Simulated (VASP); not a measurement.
A run of VASP 6.6.1 is set up as follows.

File INCAR:

```
ALGO     = Normal         # electronic algorithm
EDIFF    = 1E-6           # SCF threshold, eV
ENCUT    = 520            # plane-wave cutoff, eV
GGA      = PE             # functional
ISIF     = 2              # what is computed and relaxed
ISMEAR   = -1             # smearing method
LASPH    = T              # aspherical terms in the spheres
LCHARG   = F              # write CHGCAR
LREAL    = Auto         
LWAVE    = F              # write WAVECAR
NBANDS   = 86             # bands
NELM     = 60             # most SCF steps
PREC     = Accurate       # precision mode
SIGMA    = 0.15           # smearing width, eV
```

KPOINTS

```
k-points
0
Gamma
  2 2 1
```

POSCAR

```
WC
1.0
    5.7308598005      0.0000000000      0.0000000000
   -2.8654299003      4.9630701728      0.0000000000
    0.0000000000      0.0000000000     17.2163950000
W C
8 8
Direct
    0.0000000000      0.0000000000      0.0580842000
    0.0000000000      0.0000000000      0.2263317203
    0.0000000000      0.5000000000      0.0580842000
    0.0000000000      0.5000000000      0.2263317203
    0.5000000000      0.0000000000      0.0580842000
    0.5000000000      0.0000000000      0.2263317203
    0.5000000000      0.5000000000      0.0580842000
    0.5000000000      0.5000000000      0.2263317203
    0.3333333333      0.1666666667      0.1346299538
    0.3333333333      0.1666666667      0.2922269434
    0.3333333333      0.6666666667      0.1346299538
    0.3333333333      0.6666666667      0.2922269434
    0.8333333333      0.1666666667      0.1346299538
    0.8333333333      0.1666666667      0.2922269434
    0.8333333333      0.6666666667      0.1346299538
    0.8333333333      0.6666666667      0.2922269434
```

Potentials or basis: VASP PAW PBE potentials, release 64 (W_sv, C).

Run with:

```bash
$ cat potpaw_PBE.64/W_sv/POTCAR potpaw_PBE.64/C/POTCAR > POTCAR
$ mpirun -np 1 vasp_std > vasp.out
```

Problem. Estimate the largest force.

Solution. 0.103 eV/Å.

Problem. What does it give for the band gap on the k mesh?

Solution. Zero (bands 72 and 73 overlap by 0.36 eV).

Forces on the atoms (eV/Å):
```
W    0.000  0.000 -0.066
W    0.000  0.000 -0.039
W    0.000  0.000 -0.066
W    0.000  0.000 -0.039
W    0.000  0.000 -0.066
W    0.000  0.000 -0.039
W    0.000  0.000 -0.066
W    0.000  0.000 -0.039
C    0.000  0.000  0.002
C    0.000  0.000  0.103
C    0.000  0.000  0.002
C    0.000  0.000  0.103
C    0.000  0.000  0.002
C    0.000  0.000  0.103
C    0.000  0.000  0.002
C    0.000  0.000  0.103
```

Caveat: the k points lie up to 0.63 Å⁻¹ apart; there is no dipole correction, which matters where the two faces differ; spin-orbit coupling is left out, which moves the levels of the heavy elements.

The PBE single point behind this (16 atoms in its input) took 2.7 min (wall time) on one MPI rank of Intel Xeon 6975P-C (Granite Rapids). The host was shared, so the time is rough.
